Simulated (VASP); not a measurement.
# NaLaTe2 (P4/nmm) in VASP: further runs

The runs below take NaLaTe2 through single point, relaxation of cell and atoms, with r2SCAN+rVV10, PBEsol.

All numbers are computed with VASP 6.6.1; they aren't measurements. Logs are shortened: lines on timing, memory, paths and dates and some standing lists are left out, and cuts for length are marked.

**1. The cell of the first run**

The structure is tetragonal, space group P4/nmm (No. 129). Conventional cell: a = 4.583 Å, b = 4.583 Å, c = 13.251 Å, α = 90.00°, β = 90.00°, γ = 90.00°. Na (site symmetry 4mm) has 6 Te at 3.17 to 3.71 Å and 4 Na at 4.32 Å within 4.4 Å. Within 3.9 Å of Te (site symmetry 4mm) lie 1 La at 2.95 Å and 5 Na at 3.17 to 3.26 Å. Te (site symmetry 4mm) has 5 La at 3.27 to 3.43 Å and 1 Na at 3.71 Å and 4 Te at 4.40 Å within 4.4 Å. La (site symmetry 4mm) has 6 Te at 2.95 to 3.43 Å within 3.9 Å.

**2. Single point, r2SCAN+rVV10**

Input file POSCAR:

```
NaLaTe2
1.0
    4.5831974708      0.0000000000      0.0000000000
    0.0000000000      4.5831974708      0.0000000000
    0.0000000000      0.0000000000     13.2506761125
Na Te La
2 4 2
Direct
    0.5000000000      0.0000000000      0.8919872355
    0.0000000000      0.5000000000      0.1080127645
    0.5000000000      0.0000000000      0.1310926272
    0.0000000000      0.5000000000      0.3879265911
    0.5000000000      0.0000000000      0.6120734089
    0.0000000000      0.5000000000      0.8689073728
    0.5000000000      0.0000000000      0.3534743593
    0.0000000000      0.5000000000      0.6465256407
```

Input file INCAR.step1:

```
PREC = Accurate
ENCUT = 520
ISMEAR = -1
SIGMA = 0.03
LREAL = F
LASPH = T
NELM = 100
NBANDS = 40
GGA = PE
ALGO = Normal
EDIFF = 1E-4
LWAVE = T
LCHARG = F
```

Input file INCAR.step2:

```
PREC = Accurate
ENCUT = 520
EDIFF = 1E-7
ISMEAR = -1
SIGMA = 0.03
LREAL = F
LASPH = T
NELM = 100
ALGO = Normal
ISIF = 2
LWAVE = F
LCHARG = T
METAGGA = R2SCAN
LMIXTAU = T
LUSE_VDW = T
IVDW_NL = 2
BPARAM = 11.95
CPARAM = 0.0093
LELF = T
LVHAR = T
NBANDS = 40
ISTART = 1
```

Input file KPOINTS:

```
regular mesh
0
Gamma
  6 6 2
```

Potentials or basis: VASP PAW PBE potentials, release 64 (Na_pv, Te, La).

Run with:

```
$ cat potpaw_PBE.64/Na_pv/POTCAR potpaw_PBE.64/Te/POTCAR potpaw_PBE.64/La/POTCAR > POTCAR
$ cp INCAR.step1 INCAR
$ mpirun -np 1 vasp_std > vasp.out
$ cp INCAR.step2 INCAR
$ mpirun -np 1 vasp_std > vasp.out
```

OUTCAR:

```text
PREC = Accurate
   ENCUT = 520
   EDIFF = 1E-7
   ISMEAR = -1
   LREAL = F
   LASPH = T
   NELM = 100
   ISIF = 2
   METAGGA = R2SCAN
   IVDW_NL = 2
   BPARAM = 11.95
   ISTART = 1

 ion  position               nearest neighbor table
   1  0.500  0.000  0.892-   3 3.17
   2  0.000  0.500  0.108-   6 3.17
   3  0.500  0.000  0.131-   7 2.95   1 3.17
   4  0.000  0.500  0.388-   7 3.27   7 3.27   7 3.27   7 3.27   8 3.43
   5  0.500  0.000  0.612-   8 3.27   8 3.27   8 3.27   8 3.27   7 3.43
   6  0.000  0.500  0.869-   8 2.95   2 3.17
   7  0.500  0.000  0.353-   3 2.95   4 3.27   4 3.27   4 3.27   4 3.27   5 3.43
   8  0.000  0.500  0.647-   6 2.95   5 3.27   5 3.27   5 3.27   5 3.27   4 3.43

  LATTYP: Found a simple tetragonal cell.
 ALAT       =     4.5831974708
 C/A-ratio  =     2.8911423077

  Lattice vectors:

 A1 = (   4.5831974708,   0.0000000000,   0.0000000000)
 A2 = (   0.0000000000,   4.5831974708,   0.0000000000)
 A3 = (   0.0000000000,   0.0000000000,  13.2506761125)

Analysis of symmetry for initial positions (statically):
=====================================================================
 Subroutine PRICEL returns:
 Original cell was already a primitive cell.

 Routine SETGRP: Setting up the symmetry group for a
 simple tetragonal supercell.

 Subroutine GETGRP returns: Found 16 space group operations
 (whereof  8 operations were pure point group operations)
 out of a pool of 16 trial point group operations.

The static configuration has the point symmetry D_2d.
 The point group associated with its full space group is D_4h.

Analysis of symmetry for dynamics (positions and initial velocities):
=====================================================================
 Subroutine PRICEL returns:
 Original cell was already a primitive cell.

 Routine SETGRP: Setting up the symmetry group for a
 simple tetragonal supercell.

 Subroutine GETGRP returns: Found 16 space group operations
 (whereof  8 operations were pure point group operations)
 out of a pool of 16 trial point group operations.

The dynamic configuration has the point symmetry D_2d.
 The point group associated with its full space group is D_4h.

 Subroutine INISYM returns: Found 16 space group operations
 (whereof  8 operations are pure point group operations),
 and found     1 'primitive' translations

[... 103 lines left out ...]
   EDIFFG = 0.1E-05   stopping-criterion for IOM
   NSW    =      0    number of steps for IOM
   IBRION =     -1    ionic relax: 0-MD 1-quasi-New 2-CG
   NFREE  =      0    steps in history (QN), initial steepest desc. (CG)
   ISIF   =      2    stress and relaxation
   ISYM   =      2    0-nonsym 1-usesym 2-fastsym
   POTIM  = 0.5000    time-step for ionic-motion
   TEBEG  =    0.0;   TEEND  =   0.0 temperature during run
   PSTRESS=    0.0 pullay stress
   NELECT =      60.0000    total number of electrons
   NUPDOWN=      -1.0000    fix difference up-down
   EMIN   =  10.00;   EMAX   =-10.00  energy-range for DOS
   EFERMI =   0.00;   METHOD = LEGACY
   ISMEAR =    -1;   SIGMA  =   0.03  broadening in eV -4-tet -1-fermi 0-gaus
   EFERMI_NEDOS =   21; number of points for ismear=-14 and -15
   IALGO  =     38    algorithm
   IMIX   =      4    mixing-type and parameters
     AMIX     =   0.40;   BMIX     =  1.00
     AMIX_MAG =   1.60;   BMIX_MAG =  1.00
  volume/ion in A,a.u.               =      34.79       234.79
  Fermi-wavevector in a.u.,A,eV,Ry     =   0.981598  1.854951 13.109676  0.963534
  Thomas-Fermi vector in A             =   2.112616
   LORBIT       =      0    0 simple, 1 ext, 2 COOP (PROOUT), +10 PAW based schemes
   METAGGA = R2SCAN    functional components
   LHFCALC =     F    Hartree Fock is set to
   AEXX    =    0.0000 exact exchange contribution
   IVDW_NL    =     2    kernel type
   BPARAM     =11.9500
   IVDW    =     0    specifies the selected vdW correction
   LEPSILON=     F    determine dielectric tensor
   LRPA    =     F    only Hartree local field effects (RPA)
 non-spin polarized calculation
  energy-cutoff  :      520.00
  volume of cell :      278.34
 maximum number of plane-waves:      7529
 NGX is ok and might be reduce to    36

 number of electron      59.9999993 magnetization

 Free energy of the ion-electron system (eV)
  ---------------------------------------------------
  ext. energy  EPLUGINS =         0.00000000
  ---------------------------------------------------
  free energy    TOTEN  =      -178.76671662 eV

  energy without entropy =     -178.76103878  energy(sigma->0) =     -178.76387770

 E-fermi :   4.1340     XC(G=0):  -8.9294

 val. band max:        4.0879065594   @ k =   0.3333   0.0000   0.0000
 cond. band min:       4.4952685082   @ k =   0.0000   0.0000   0.5000
 fundamental gap:      0.4073619488
 Fermi energy:         4.1339890779

 k-point     1 :       0.0000    0.0000    0.0000
  band No.  band energies     occupation
      1     -29.9191      2.00000
      2     -29.9150      2.00000
      3     -19.8816      2.00000
      4     -19.8788      2.00000
      5     -19.8593      2.00000
      6     -19.8593      2.00000
[... 849 lines left out ...]
     39       6.4841      0.00000
     40       6.4842      0.00000

------------------------ aborting loop because EDIFF is reached ----------------------------------------

  FORCE on cell =-STRESS in cart. coord.  units (eV):
  Direction    XX          YY          ZZ          XY          YZ          ZX
  --------------------------------------------------------------------------------------
  -------------------------------------------------------------------------------------
  Total        0.0868293      0.0868293      0.0852458      0.0000000      0.0000000      0.0000000
  in kB        0.4998062      0.4998062      0.4906912      0.0000000      0.0000000      0.0000000
  external PRESSURE =       0.4967678 kB  Pullay stress =       0.0000000 kB

 VOLUME and BASIS-vectors are now :
 -----------------------------------------------------------------------------
  energy-cutoff  :      520.00
  volume of cell :      278.34
      direct lattice vectors                 reciprocal lattice vectors
     4.583197471  0.000000000  0.000000000     0.218188286  0.000000000  0.000000000
     0.000000000  4.583197471  0.000000000     0.000000000  0.218188286  0.000000000
     0.000000000  0.000000000 13.250676113     0.000000000  0.000000000  0.075467847

 POSITION                                       TOTAL-FORCE (eV/Angst)
 -----------------------------------------------------------------------------------
      2.29160      0.00000     11.81943        -0.000000     -0.000000     -0.018796
      0.00000      2.29160      1.43124         0.000000     -0.000000      0.018796
      2.29160      0.00000      1.73707         0.000000     -0.000000     -0.007217
      0.00000      2.29160      5.14029        -0.000000     -0.000000     -0.001572
      2.29160      0.00000      8.11039        -0.000000     -0.000000      0.001572
      0.00000      2.29160     11.51361        -0.000000      0.000000      0.007217
      2.29160      0.00000      4.68377         0.000000      0.000000     -0.013255
      0.00000      2.29160      8.56690        -0.000000     -0.000000      0.013255
 -----------------------------------------------------------------------------------
    total drift:                                0.000000      0.000000     -0.000000

  FREE ENERGIE OF THE ION-ELECTRON SYSTEM (eV)
  ---------------------------------------------------
  free  energy   TOTEN  =      -178.7667166170 eV

  energy  without entropy=     -178.7610387819  energy(sigma->0) =     -178.76387770
```

It took 30 min on 1 thread of Intel Xeon Platinum 8488C (Sapphire Rapids), shared host; peak memory 0.95 GiB.

What came out:

```
Free energy            : -178.7667 eV
Pressure               : 0.0 GPa
Largest force          : 0.019 eV/Å
Band gap on the k mesh : zero (bands 30 and 31 overlap by 0.08 eV)
```

Forces on the atoms (eV/Å):
```
Na   0.000  0.000 -0.019
Na   0.000  0.000  0.019
Te   0.000  0.000 -0.007
Te   0.000  0.000 -0.002
Te   0.000  0.000  0.002
Te   0.000  0.000  0.007
La   0.000  0.000 -0.013
La   0.000  0.000  0.013
```

Caveat: semilocal functionals underestimate gaps, and a narrow one can read as zero; the PAW data sets were made with another functional, which shifts forces and pressure a little; spin-orbit coupling is left out, which moves the levels of the heavy elements.

**3. Relaxation of cell and atoms, PBEsol**

This run uses another cell than the first one, of 38.19 Å³/atom.

Input file INCAR:

```
PREC     = Accurate       # precision mode
ENCUT    = 600            # plane-wave cutoff, eV
EDIFF    = 1E-6           # SCF threshold, eV
ISMEAR   = -1             # smearing method
SIGMA    = 0.03           # smearing width, eV
LREAL    = F              # projectors in reciprocal space
LASPH    = T              # aspherical terms in the spheres
NELM     = 60             # most SCF steps
ALGO     = Normal         # electronic algorithm
ISIF     = 3              # what is computed and relaxed
LWAVE    = F              # write WAVECAR
LCHARG   = F              # write CHGCAR
GGA      = PS             # functional
IBRION   = 2              # ionic algorithm
NSW      = 100            # ionic steps
EDIFFG   = -0.01          # ionic threshold
```

Input file KPOINTS:

```
regular mesh
0
Gamma
  4 4 2
```

Input file POSCAR:

```
NaLaTe2
1.0
    4.7625968094      0.0000000000      0.0000000000
    0.0000000000      4.7625968094      0.0000000000
    0.0000000000      0.0000000000     13.4706580000
Na Te La
2 4 2
Direct
    0.5000000000      0.0000000000      0.8750000000
    0.0000000000      0.5000000000      0.1250000000
    0.5000000000      0.0000000000      0.1250000000
    0.0000000000      0.5000000000      0.3750000000
    0.5000000000      0.0000000000      0.6250000000
    0.0000000000      0.5000000000      0.8750000000
    0.5000000000      0.0000000000      0.3750000000
    0.0000000000      0.5000000000      0.6250000000
```

Potentials or basis: VASP PAW PBE potentials, release 64 (Na_pv, Te, La).

Run with:

```
$ cat potpaw_PBE.64/Na_pv/POTCAR potpaw_PBE.64/Te/POTCAR potpaw_PBE.64/La/POTCAR > POTCAR
$ mpirun -np 1 vasp_std > vasp.out
```

OUTCAR:

```text
PREC = Accurate
   ENCUT = 600
   EDIFF = 1E-6
   ISMEAR = -1
   LREAL = F
   LASPH = T
   NELM = 60
   ISIF = 3
   GGA = PS
   IBRION = 2
   NSW = 100
   EDIFFG = -0.01

 ion  position               nearest neighbor table
   1  0.500  0.000  0.875-
   2  0.000  0.500  0.125-
   3  0.500  0.000  0.125-   7 3.37
   4  0.000  0.500  0.375-   7 3.37   7 3.37   7 3.37   7 3.37   8 3.37
   5  0.500  0.000  0.625-   8 3.37   8 3.37   8 3.37   8 3.37   7 3.37
   6  0.000  0.500  0.875-   8 3.37
   7  0.500  0.000  0.375-   4 3.37   4 3.37   4 3.37   4 3.37   5 3.37   3 3.37
   8  0.000  0.500  0.625-   5 3.37   5 3.37   5 3.37   5 3.37   6 3.37   4 3.37

  LATTYP: Found a simple tetragonal cell.
 ALAT       =     4.7625968094
 C/A-ratio  =     2.8284271248

  Lattice vectors:

 A1 = (   4.7625968094,   0.0000000000,   0.0000000000)
[... 775 lines left out ...]

  energy  without entropy=      -37.1773510586  energy(sigma->0) =      -37.18476432

[... ionic steps 4 to 35 ...]

--------------------------------------- Ionic step       36  -------------------------------------------

 number of electron      60.0000001 magnetization

------------------------ aborting loop because EDIFF is reached ----------------------------------------
[... 79 lines left out ...]
--------------------------------------- Ionic step       38  -------------------------------------------

 number of electron      60.0000002 magnetization

 Free energy of the ion-electron system (eV)
  ---------------------------------------------------
  ext. energy  EPLUGINS =         0.00000000
  ---------------------------------------------------
  free energy    TOTEN  =       -37.46359407 eV

  energy without entropy =      -37.45153736  energy(sigma->0) =      -37.45756572

 E-fermi :   4.3432     XC(G=0):  -8.7229

 val. band max:        4.2993808666   @ k =   0.2500   0.0000   0.0000
 cond. band min:       4.4597218448   @ k =   0.0000   0.0000   0.5000
 fundamental gap:      0.1603409783
 Fermi energy:         4.3432319577

 k-point     1 :       0.0000    0.0000    0.0000
  band No.  band energies     occupation
      1     -28.4159      2.00000
      2     -28.4107      2.00000
      3     -18.6160      2.00000
      4     -18.6126      2.00000
      5     -18.5971      2.00000
      6     -18.5971      2.00000
[... 492 lines left out ...]
  FREE ENERGIE OF THE ION-ELECTRON SYSTEM (eV)
  ---------------------------------------------------
  free  energy   TOTEN  =       -37.4635940739 eV

  energy  without entropy=      -37.4515373577  energy(sigma->0) =      -37.45756572

 reached required accuracy - stopping structural energy minimisation
```

It took 53 min on 1 thread of Intel Xeon Platinum 8488C (Sapphire Rapids), shared host; peak memory 0.61 GiB.

What came out:

```yaml
Free_energy: -37.4636 eV
Relaxed_volume: 33.96 Å³/atom
Relaxed_cell: a = 4.541 Å, b = 4.541 Å, c = 13.178 Å, α = 90.00°, β = 90.00°, γ = 90.00°
Space_group_after_relaxing_to_0.1_Å: P4/nmm (No. 129)
Energy_gained_by_relaxing: 156.1 meV/atom
Ionic_steps: 38
Pressure_after_relaxing: 0.0 GPa
Band_gap_on_the_k_mesh: zero (bands 30 and 31 overlap by 0.09 eV)
```

Forces in eV/Å, atoms in the order of the input:
```
Na   0.000  0.000  0.003
Na   0.000  0.000 -0.003
Te   0.000  0.000 -0.002
Te   0.000  0.000  0.003
Te   0.000  0.000 -0.003
Te   0.000  0.000  0.002
La   0.000  0.000  0.000
La   0.000  0.000  0.000
```

Step by step:
```
step  energy change (eV)  largest force (eV/Å)  pressure (GPa)  volume (Å³)
   1              0.0000                1.3539           -4.52       305.55
   2             -0.9760                1.0051            0.88       260.31
   3             -0.9776                1.0342            0.69       261.53
   4             -1.0963                0.5011            0.74       263.11
   5             -1.1342                0.4112            0.95       264.69
   6             -1.1766                0.3164           -0.65       274.72
   7             -1.1805                0.3002           -0.31       272.33
   8             -1.1982                0.2578           -0.16       271.40
   9             -1.2280                0.1450            0.29       268.59
  10             -1.2308                0.1023            0.51       267.38
  11             -1.2425                0.0680            0.15       269.88
  12             -1.2453                0.0522           -0.12       271.88
  13             -1.2462                0.0594            0.00       271.32
  14             -1.2462                0.0592           -0.02       271.32
  15             -1.2468                0.0380            0.01       271.03
  16             -1.2471                0.0329            0.02       270.70
  17             -1.2471                0.0302            0.02       270.55
  18             -1.2475                0.0287            0.06       270.54
  19             -1.2478                0.0291            0.07       270.53
  20             -1.2476                0.0317            0.10       270.50
  21             -1.2479                0.0297            0.08       270.52
  22             -1.2480                0.0269            0.05       270.63
  23             -1.2482                0.0233            0.05       270.78
  24             -1.2484                0.0188           -0.03       271.07
  25             -1.2484                0.0230           -0.01       271.17
  26             -1.2484                0.0317           -0.07       271.37
  27             -1.2484                0.0267           -0.03       271.26
  28             -1.2484                0.0295           -0.03       271.32
  29             -1.2486                0.0291           -0.02       271.26
  30             -1.2488                0.0280           -0.04       271.09
  31             -1.2485                0.0249            0.06       270.75
  32             -1.2488                0.0274            0.01       271.00
  33             -1.2488                0.0141            0.03       271.04
  34             -1.2489                0.0115            0.02       271.08
  35             -1.2489                0.0139            0.02       271.22
  36             -1.2489                0.0136           -0.01       271.43
  37             -1.2489                0.0116           -0.01       271.49
  38             -1.2490                0.0027           -0.02       271.68
```

Final structure:
```yaml
crystal:
  lattice:
    - [4.54056, 0.00000, 0.00000]
    - [0.00000, 4.54056, 0.00000]
    - [0.00000, 0.00000, 13.17780]
  atoms:
    - { symbol: Na, position: [0.50000, 0.00000, 0.89125] }
    - { symbol: Na, position: [0.00000, 0.50000, 0.10875] }
    - { symbol: Te, position: [0.50000, 0.00000, 0.13278] }
    - { symbol: Te, position: [0.00000, 0.50000, 0.38826] }
    - { symbol: Te, position: [0.50000, 0.00000, 0.61174] }
    - { symbol: Te, position: [0.00000, 0.50000, 0.86722] }
    - { symbol: La, position: [0.50000, 0.00000, 0.35642] }
    - { symbol: La, position: [0.00000, 0.50000, 0.64358] }
```

Caveat: semilocal functionals underestimate gaps, and a narrow one can read as zero; the PAW data sets were made with another functional, which shifts forces and pressure a little; spin-orbit coupling is left out, which moves the levels of the heavy elements.

The gap in the log of VASP goes by the Fermi energy; the results here count the filled bands.